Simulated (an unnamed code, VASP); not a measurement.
## Si: VASP beside the unnamed code

Contents of INCAR:

```
ALGO = Normal
EDIFF = 1E-7
EDIFFG = -0.002
ENCUT = 500
GGA = PE
GGA_COMPAT = False
IBRION = 2
ISIF = 3
ISMEAR = 0
IVDW = 12
LASPH = True
LCHARG = False
LREAL = False
LWAVE = False
NELM = 120
NELMIN = 4
NSW = 100
PREC = Accurate
SIGMA = 0.02
```

KPOINTS

```
k-points
0
Gamma
  12 12 12
```

POSCAR

```
Si
1.0
    0.0000000000      2.7105460631      2.7105460631
    2.7105460631      0.0000000000      2.7105460631
    2.7105460631      2.7105460631      0.0000000000
Si
2
Direct
    0.0000000000      0.0000000000      0.0000000000
    0.2500000000      0.2500000000      0.2500000000
```

Input for the unnamed code:

```yaml
crystal:
  lattice:
    - [0.0, 2.7105460631, 2.7105460631]
    - [2.7105460631, 0.0, 2.7105460631]
    - [2.7105460631, 2.7105460631, 0.0]
  atoms:
    - { symbol: Si, position: [0.0, 0.0, 0.0] }
    - { symbol: Si, position: [0.25, 0.25, 0.25] }
basis:
  ecutwfc: 420
kpoints:
  mp_grid: { grid: [12, 12, 12] }
hamiltonian:
  xc: pbe
  dispersion: d3bj
  pseudopotentials: { kind: paw, paw: { folder: soft_1 } }
scf:
  occupations: { method: gaussian, width: 0.02 }
output:
  forces: true
  stress: true
  eigenvalues: true
relax:
  adjacent_minimum: "off"
  f_tol: 0.002
  max_steps: 80
  cell: { stress_tol: 0.02 }
```

Alike in both runs: task relaxation of cell and atoms; functional PBE; dispersion D3(BJ); k mesh 12 × 12 × 12; occupations gaussian, width 0.02 eV; no spin polarisation.

|  | VASP | unnamed code |
| --- | --- | --- |
| version | VASP 6.6.1 | unnamed code |
| potentials or method | VASP PAW PBE potentials, release 64 (Si) | scalar-relativistic, plane waves, PAW |
| plane-wave cutoff (eV) | 500 | 420 |
| valence electrons in the cell | 8 | 8 |

|  | VASP | unnamed code | unnamed code less VASP |
| --- | --- | --- | --- |
| gap on the k mesh at the Fermi level, each at its own relaxed structure (eV) | 0.56 | 0.56 | 0.000 |
| relaxed volume (Å³/atom) | 19.90 | 19.91 | +0.015 |
| relaxed length of the cell vector where the two differ most in proportion (Å) | 3.832 | 3.833 | +0.0010 |

How long it took:

|  | VASP | unnamed code |
| --- | --- | --- |
| wall time | not given | 2.6 s |
| run on | 1 core | 2 threads |
| processor | AMD EPYC 7R13 | Intel Xeon Platinum 8488C (Sapphire Rapids) |
| launch command | `mpirun -np 1 vasp_std > vasp.out` | `dft run input.yaml --threads 2 --pin off --max-ram 5120MiB --backend cpu --events-out ev --progress --plain --runs-dir out` |

Each time is that of a single run on a host shared with other jobs, which can slow it. The unnamed code's time covers its whole relaxation, of 2 steps. The unnamed code was a development build. These times show the scale of the cost.
